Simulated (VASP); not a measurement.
# Li (Fm-3m) in VASP: further runs

Runs on Li. Level: PBE. Tasks: single point, relaxation of cell and atoms.

Everything below comes from runs of VASP 6.6.1. Logs are shortened: lines on timing, memory, paths and dates and some standing lists are left out, and cuts for length are marked.

## Step 1: The cell of the first run

Symmetry: Fm-3m, No. 225, cubic system. The conventional cell has a = 3.556 Å, b = 3.556 Å, c = 3.556 Å, α = 90.00°, β = 90.00°, γ = 90.00°. Within 3.3 Å of Li (site symmetry m-3m) lie 12 Li at 2.51 Å.

This isn't the form of Li at room conditions, which is bcc.

## Step 2: Single point, PBE

INCAR

```
PREC = Accurate
ENCUT = 750
EDIFF = 1E-6
ISMEAR = 0
SIGMA = 0.1
LREAL = F
LASPH = T
NELM = 120
ALGO = Normal
ISIF = 2
LWAVE = F
LCHARG = F
GGA = PE
NBANDS = 8
GGA_COMPAT = F
```

KPOINTS

```
Automatic mesh
0
Gamma
  8 8 8
```

POSCAR

```
Li
1.0
    0.0000000000      1.7778145637      1.7778145637
    1.7778145637      0.0000000000      1.7778145637
    1.7778145637      1.7778145637      0.0000000000
Li
1
Direct
    0.0000000000      0.0000000000      0.0000000000
```

Potentials or basis: VASP PAW PBE potentials, release 64 (Li_sv).

The run is started by

```console
$ cat potpaw_PBE.64/Li_sv/POTCAR > POTCAR
$ mpirun -np 1 vasp_std > vasp.out
```

OUTCAR:

```text
PREC = Accurate
   ENCUT = 750
   EDIFF = 1E-6
   ISMEAR = 0
   LREAL = F
   LASPH = T
   NELM = 120
   ISIF = 2
   GGA = PE

 ion  position               nearest neighbor table
   1  0.000  0.000  0.000-

  LATTYP: Found a face centered cubic cell.
 ALAT       =     3.5556291274

  Lattice vectors:

 A1 = (   0.0000000000,   1.7778145637,   1.7778145637)
 A2 = (   1.7778145637,   0.0000000000,   1.7778145637)
 A3 = (   1.7778145637,   1.7778145637,   0.0000000000)

Analysis of symmetry for initial positions (statically):
=====================================================================
 Subroutine PRICEL returns:
 Original cell was already a primitive cell.

 Routine SETGRP: Setting up the symmetry group for a
 face centered cubic supercell.

 Subroutine GETGRP returns: Found 48 space group operations
 (whereof 48 operations were pure point group operations)
 out of a pool of 48 trial point group operations.

The static configuration has the point symmetry O_h .

Analysis of symmetry for dynamics (positions and initial velocities):
=====================================================================
 Subroutine PRICEL returns:
 Original cell was already a primitive cell.

 Routine SETGRP: Setting up the symmetry group for a
 face centered cubic supercell.

 Subroutine GETGRP returns: Found 48 space group operations
 (whereof 48 operations were pure point group operations)
 out of a pool of 48 trial point group operations.

The dynamic configuration has the point symmetry O_h .

 Subroutine INISYM returns: Found 48 space group operations
 (whereof 48 operations are pure point group operations),
 and found     1 'primitive' translations

----------------------------------------------------------------------------------------

                                     Primitive cell

  volume of cell :      11.2380

  direct lattice vectors                    reciprocal lattice vectors
     0.000000000  1.777814564  1.777814564    -0.281244180  0.281244180  0.281244180
     1.777814564  0.000000000  1.777814564     0.281244180 -0.281244180  0.281244180
     1.777814564  1.777814564  0.000000000     0.281244180  0.281244180 -0.281244180

  length of vectors
     2.514209467  2.514209467  2.514209467     0.487129210  0.487129210  0.487129210

  position of ions in fractional coordinates (direct lattice)
     0.000000000  0.000000000  0.000000000

  ion indices of the primitive-cell ions
   primitive index   ion index
                 1           1

----------------------------------------------------------------------------------------

 KPOINTS: Automatic mesh

Automatic generation of k-mesh.
 Grid dimensions read from file:
 generate k-points for:    8    8    8

 Generating k-lattice:

  Cartesian coordinates                     Fractional coordinates (reciprocal lattice)
    -0.035155523  0.035155523  0.035155523     0.125000000  0.000000000  0.000000000
     0.035155523 -0.035155523  0.035155523     0.000000000  0.125000000  0.000000000
     0.035155523  0.035155523 -0.035155523     0.000000000  0.000000000  0.125000000

  Length of vectors
     0.060891151  0.060891151  0.060891151

  Shift w.r.t. Gamma in fractional coordinates (k-lattice)
     0.000000000  0.000000000  0.000000000

 Subroutine IBZKPT returns following result:
 ===========================================

 Found     29 irreducible k-points:

 Following reciprocal coordinates:
            Coordinates               Weight
  0.000000  0.000000  0.000000      1.000000
  0.125000  0.000000  0.000000      8.000000
  0.250000  0.000000  0.000000      8.000000
  0.375000  0.000000  0.000000      8.000000
  0.500000  0.000000  0.000000      4.000000
  0.125000  0.125000  0.000000      6.000000
[... 16 lines left out ...]
  0.500000  0.250000  0.125000     48.000000
 -0.375000  0.250000  0.125000     24.000000
 [... further k-points ...]
   k-points           NKPTS =     29   k-points in BZ     NKDIM =     29   number of bands    NBANDS=      8
   number of dos      NEDOS =    301   number of ions     NIONS =      1
   total plane-waves  NPLWV =  13824
   dimension x,y,z NGX =    24 NGY =   24 NGZ =   24
   dimension x,y,z NGXF=    48 NGYF=   48 NGZF=   48
   ions per type =               1
   NGX,Y,Z   is equivalent  to a cutoff of  15.87, 15.87, 15.87 a.u.
   NGXF,Y,Z  is equivalent  to a cutoff of  31.74, 31.74, 31.74 a.u.
 SYSTEM =  unknown system
   PREC   = accura    normal or accurate (medium, high low for compatibility)
   ISTART =      0    job   : 0-new  1-cont  2-samecut
   ICHARG =      2    charge: 1-file 2-atom 10-const
   ISPIN  =      1    spin polarized calculation?
   LNONCOLLINEAR =      F non collinear calculations
   LSORBIT =      F    spin-orbit coupling
   LASPH  =      T    aspherical Exc in radial PAW
   ENCUT  =  750.0 eV  55.12 Ry    7.42 a.u.   5.61  5.61  5.61*2*pi/ulx,y,z
   NELM   =    120;   NELMIN=  2; NELMDL= -5     # of ELM steps
   EDIFF  = 0.1E-05   stopping-criterion for ELM
   LREAL  =      F    real-space projection
   EDIFFG = 0.1E-04   stopping-criterion for IOM
   NSW    =      0    number of steps for IOM
   IBRION =     -1    ionic relax: 0-MD 1-quasi-New 2-CG
   NFREE  =      0    steps in history (QN), initial steepest desc. (CG)
   ISIF   =      2    stress and relaxation
   ISYM   =      2    0-nonsym 1-usesym 2-fastsym
   POTIM  = 0.5000    time-step for ionic-motion
   TEBEG  =    0.0;   TEEND  =   0.0 temperature during run
   PSTRESS=    0.0 pullay stress
   NELECT =       3.0000    total number of electrons
   NUPDOWN=      -1.0000    fix difference up-down
   EMIN   =  10.00;   EMAX   =-10.00  energy-range for DOS
   EFERMI =   0.00;   METHOD = LEGACY
   ISMEAR =     0;   SIGMA  =   0.10  broadening in eV -4-tet -1-fermi 0-gaus
   EFERMI_NEDOS =   21; number of points for ismear=-14 and -15
   IALGO  =     38    algorithm
   IMIX   =      4    mixing-type and parameters
     AMIX     =   0.40;   BMIX     =  1.00
     AMIX_MAG =   1.60;   BMIX_MAG =  1.00
  volume/ion in A,a.u.               =      11.24        75.84
  Fermi-wavevector in a.u.,A,eV,Ry     =   1.054109  1.991977 15.118052  1.111145
  Thomas-Fermi vector in A             =   2.189256
   LORBIT       =      0    0 simple, 1 ext, 2 COOP (PROOUT), +10 PAW based schemes
   GGA     = PE    functional components
   LHFCALC =     F    Hartree Fock is set to
   AEXX    =    0.0000 exact exchange contribution
   IVDW    =     0    specifies the selected vdW correction
   LEPSILON=     F    determine dielectric tensor
   LRPA    =     F    only Hartree local field effects (RPA)
 non-spin polarized calculation
 Gauss-broadening in eV      SIGMA  =   0.10
  energy-cutoff  :      750.00
  volume of cell :       11.24
 maximum number of plane-waves:       544
 NGX is ok and might be reduce to    24
   NGX = 11   NGY = 11   NGZ = 11

 number of electron       3.0000000 magnetization

 Free energy of the ion-electron system (eV)
  ---------------------------------------------------
  ext. energy  EPLUGINS =         0.00000000
  ---------------------------------------------------
  free energy    TOTEN  =        -1.50430243 eV

  energy without entropy =       -1.50195782  energy(sigma->0) =       -1.50313012

 E-fermi :   2.5991     XC(G=0):  -8.6526

 val. band max:        2.4851298486   @ k =   0.5000   0.2500   0.1250
 cond. band min:       2.7071951301   @ k =   0.3750   0.3750   0.0000
 fundamental gap:      0.2220652814
 Fermi energy:         2.5990662180

 k-point     1 :       0.0000    0.0000    0.0000
  band No.  band energies     occupation
      1     -43.0082      2.00000
      2      -1.3519      2.00000
      3      24.4064      0.00000
      4      24.4064      0.00000
      5      24.4064      0.00000
      6      29.4013      0.00000
      7      29.4013      0.00000
      8      29.4013      0.00000

 k-point     2 :       0.1250    0.0000    0.0000
  band No.  band energies     occupation
      1     -42.9857      2.00000
      2      -1.0428      2.00000
      3      20.4274      0.00000
      4      23.5235      0.00000
      5      23.5235      0.00000
      6      28.4991      0.00000
      7      30.9237      0.00000
      8      30.9237      0.00000

 k-point     3 :       0.2500    0.0000    0.0000
  band No.  band energies     occupation
      1     -42.9313      2.00000
      2      -0.1084      2.00000
      3      14.8302      0.00000
      4      22.4101      0.00000
      5      22.4101      0.00000
      6      29.2205      0.00000
      7      30.1649      0.00000
      8      30.1649      0.00000

 k-point     4 :       0.3750    0.0000    0.0000
  band No.  band energies     occupation
      1     -42.8767      2.00000
      2       1.3553      2.00000
      3      10.3564      0.00000
      4      21.8737      0.00000
      5      21.8737      0.00000
      6      27.7927      0.00000
      7      27.7927      0.00000
      8      28.1747      0.00000

 k-point     5 :       0.5000    0.0000    0.0000
  band No.  band energies     occupation
      1     -42.8541      2.00000
      2       2.4035      1.99431
      3       8.2787      0.00000
      4      21.7689      0.00000
      5      21.7689      0.00000
      6      26.8691      0.00000
      7      26.8691      0.00000
      8      27.6216      0.00000
[... 177 lines left out ...]
 k-point    22 :       0.3750    0.2500    0.1250
  band No.  band energies     occupation
      1     -42.8915      2.00000
      2       0.8214      2.00000
      3      14.2218      0.00000
      4      17.1113      0.00000
      5      21.4406      0.00000
      6      26.2518      0.00000
      7      26.4219      0.00000
      8      34.1073      0.00000

 k-point    23 :       0.5000    0.2500    0.1250
  band No.  band energies     occupation
      1     -42.8481      2.00000
      2       2.4851      1.89289
      3      10.3271      0.00000
      4      15.8114      0.00000
      5      19.5883      0.00000
      6      25.5990      0.00000
      7      29.8995      0.00000
      8      33.4364      0.00000

 k-point    24 :      -0.3750    0.2500    0.1250
  band No.  band energies     occupation
      1     -42.8301      2.00000
      2       3.8648      0.00000
      3       8.0311      0.00000
      4      15.4991      0.00000
      5      18.9445      0.00000
      6      25.2579      0.00000
      7      31.4265      0.00000
      8      36.0001      0.00000

 [... further k-points ...]
[... 5 lines left out ...]
  --------------------------------------------------------------------------------------
  -------------------------------------------------------------------------------------
  Total        1.5098290      1.5098290      1.5098290      0.0000000      0.0000000      0.0000000
  in kB      215.2528794    215.2528794    215.2528794      0.0000000      0.0000000      0.0000000
  external PRESSURE =     215.2528794 kB  Pullay stress =       0.0000000 kB

 VOLUME and BASIS-vectors are now :
 -----------------------------------------------------------------------------
  energy-cutoff  :      750.00
  volume of cell :       11.24
      direct lattice vectors                 reciprocal lattice vectors
     0.000000000  1.777814564  1.777814564    -0.281244180  0.281244180  0.281244180
     1.777814564  0.000000000  1.777814564     0.281244180 -0.281244180  0.281244180
     1.777814564  1.777814564  0.000000000     0.281244180  0.281244180 -0.281244180

 POSITION                                       TOTAL-FORCE (eV/Angst)
 -----------------------------------------------------------------------------------
      0.00000      0.00000      0.00000         0.000000      0.000000      0.000000
 -----------------------------------------------------------------------------------
    total drift:                               -0.000000     -0.000000     -0.000000

  FREE ENERGIE OF THE ION-ELECTRON SYSTEM (eV)
  ---------------------------------------------------
  free  energy   TOTEN  =        -1.5043024286 eV

  energy  without entropy=       -1.5019578176  energy(sigma->0) =       -1.50313012
```

It took 3.1 s on 1 thread of AMD EPYC 7R13 (Zen 3), shared host; peak memory 0.1 GiB.

Results:

```
Free energy            : -1.5043 eV
Pressure               : 21.5 GPa
Band gap on the k mesh : zero (an odd number of electrons rules out a gap without spin polarisation)
```

Levels at points of the mesh, in eV from the Fermi level:
```tsv
k point	band 1	band 2	band 3	band 4	band 5	band 6	band 7
(0.00, 0.00, 0.00)	-45.61	-3.95	21.81	21.81	21.81	26.80	26.80
(0.50, 0.00, 0.00)	-45.45	-0.20	5.68	19.17	19.17	24.27	24.27
(0.50, 0.50, 0.00)	-45.41	2.19	7.46	12.65	12.65	15.45	25.53
```

Caveat: the k points lie up to 0.38 Å⁻¹ apart, too coarse for converged energies and pressures of a metal.

## Step 3: Single point, PBE

This run uses another cell than the first one, of 19.61 Å³/atom.

INCAR

```
  ALGO = Normal
  EDIFF = 1E-6
  ENCUT = 750
  GGA = PE
  GGA_COMPAT = F
  ISIF = 2
  ISMEAR = 0
  LASPH = T
  LCHARG = F
  LREAL = F
  LWAVE = F
  NBANDS = 8
  NELM = 120
  PREC = Accurate
  SIGMA = 0.1
```

KPOINTS

```
k-points
0
Gamma
  10 10 10
```

POSCAR

```
Li
1.0
    0.0000000000      2.1403628140      2.1403628140
    2.1403628140      0.0000000000      2.1403628140
    2.1403628140      2.1403628140      0.0000000000
Li
1
Direct
    0.0000000000      0.0000000000      0.0000000000
```

Potentials or basis: VASP PAW PBE potentials, release 64 (Li_sv).

The run is started by

```console
$ cat potpaw_PBE.64/Li_sv/POTCAR > POTCAR
$ mpirun -np 1 vasp_std > vasp.out
```

It took 6.5 s on 1 thread of AMD EPYC 7R13 (Zen 3), shared host; peak memory 0.12 GiB.

It converged, with:

| Property | Result |
| --- | --- |
| Free energy | -1.9062 eV |
| Pressure | 0.3 GPa |
| Band gap on the k mesh | zero (an odd number of electrons rules out a gap without spin polarisation) |

Levels at points of the mesh, in eV from the Fermi level:
| k point | band 1 | band 2 | band 3 | band 4 | band 5 | band 6 |
| --- | --- | --- | --- | --- | --- | --- |
| (0.00, 0.00, 0.00) | -46.41 | -3.56 | 14.75 | 14.75 | 14.75 | 18.68 |
| (0.50, 0.00, 0.00) | -46.39 | 0.03 | 3.08 | 12.98 | 12.98 | 16.99 |
| (0.50, 0.50, 0.00) | -46.38 | 1.61 | 4.88 | 8.68 | 8.68 | 10.90 |

## Step 4: Relaxation of cell and atoms, PBE

INCAR

```
SYSTEM = Li
  ALGO = Normal
  EDIFF = 1E-7
  EDIFFG = -0.05
  ENCUT = 750
  GGA = PE
  GGA_COMPAT = .FALSE.
  IBRION = 2
  ISIF = 3
  ISMEAR = 0
  LASPH = .TRUE.
  LCHARG = .FALSE.
  LREAL = .FALSE.
  LWAVE = .FALSE.
  NELM = 120
  NELMIN = 4
  NSW = 80
  PREC = Accurate
  SIGMA = 0.1
```

KPOINTS

```
k-points
0
G
  10 10 10
  0 0 0
```

POSCAR

```
Li
1.0
    0.0000000000      1.7778145637      1.7778145637
    1.7778145637      0.0000000000      1.7778145637
    1.7778145637      1.7778145637      0.0000000000
Li
1
Direct
    0.0000000000      0.0000000000      0.0000000000
```

The run is started by

```console
$ cat potpaw_PBE.64/Li_sv/POTCAR > POTCAR
$ mpirun -np 1 vasp_std > vasp.out
```

It took 15 s on 1 thread of AMD EPYC 7R13 (Zen 3), shared host; peak memory 0.1 GiB.

Results (log left out):

* Free energy: -1.8959 eV
* Relaxed volume: 19.95 Å³/atom
* Relaxed cell: a = 3.044 Å, b = 3.044 Å, c = 3.044 Å, α = 60.00°, β = 60.00°, γ = 60.00°
* Space group after relaxing (to 0.1 Å): Fm-3m (No. 225)
* Energy gained by relaxing: 379.0 meV/atom
* Ionic steps: 5
* Pressure after relaxing: 0.1 GPa
* Band gap on the k mesh: zero (an odd number of electrons rules out a gap without spin polarisation)

The path:
```tsv
step	energy change (eV)	largest force (eV/Å)	pressure (GPa)	volume (Å³)
1	0.0000	0.0000	21.25	11.24
2	-0.2365	0.0000	9.44	13.84
3	-0.3602	0.0000	2.50	17.48
4	-0.2944	0.0000	-3.83	26.58
5	-0.3790	0.0000	0.10	19.95
```

Final structure:
```
Li
1.0
     0.00000    2.15269    2.15269
     2.15269    0.00000    2.15269
     2.15269    2.15269    0.00000
Li
1
Cartesian
  0.0000 0.0000 0.0000
```

Levels at points of the mesh, in eV from the Fermi level:
| k point | band 1 | band 2 | band 3 | band 4 | band 5 |
| --- | --- | --- | --- | --- | --- |
| (0.00, 0.00, 0.00) | -46.45 | -3.53 | 14.57 | 14.57 | 14.57 |
| (0.50, 0.00, 0.00) | -46.43 | 0.03 | 3.03 | 12.82 | 12.82 |
| (0.50, 0.50, 0.00) | -46.42 | 1.60 | 4.82 | 8.58 | 8.58 |

Caveat: the volume moved by over 15 % at a fixed basis, so the end points are rough.

## Step 5: Summary

```csv
task,cell,k mesh,gap on the mesh (eV),pressure (GPa)
single point,"a = 2.514 Å, angles 60.0°, 1 atom",8 × 8 × 8,none,21.5
single point,"a = 3.027 Å, angles 60.0°, 1 atom",10 × 10 × 10,none,0.3
relaxation of cell and atoms,"relaxed from a = 2.514 Å, angles 60.0°, 1 atom",10 × 10 × 10,none,0.1
```

Alike in all rows: level PBE; potentials or basis VASP PAW PBE potentials, release 64 (Li_sv); no spin polarisation; cutoff (eV) 750; smearing gaussian 0.1 eV.

Caveats: some runs use coarse meshes; the volume moved by over 15 % at a fixed basis, so the end points are rough (at least some runs).

Total energies depend on the potentials used, so only differences within one code and one set of settings carry meaning.

The gap in the log of VASP goes by the Fermi energy; the results here count the filled bands.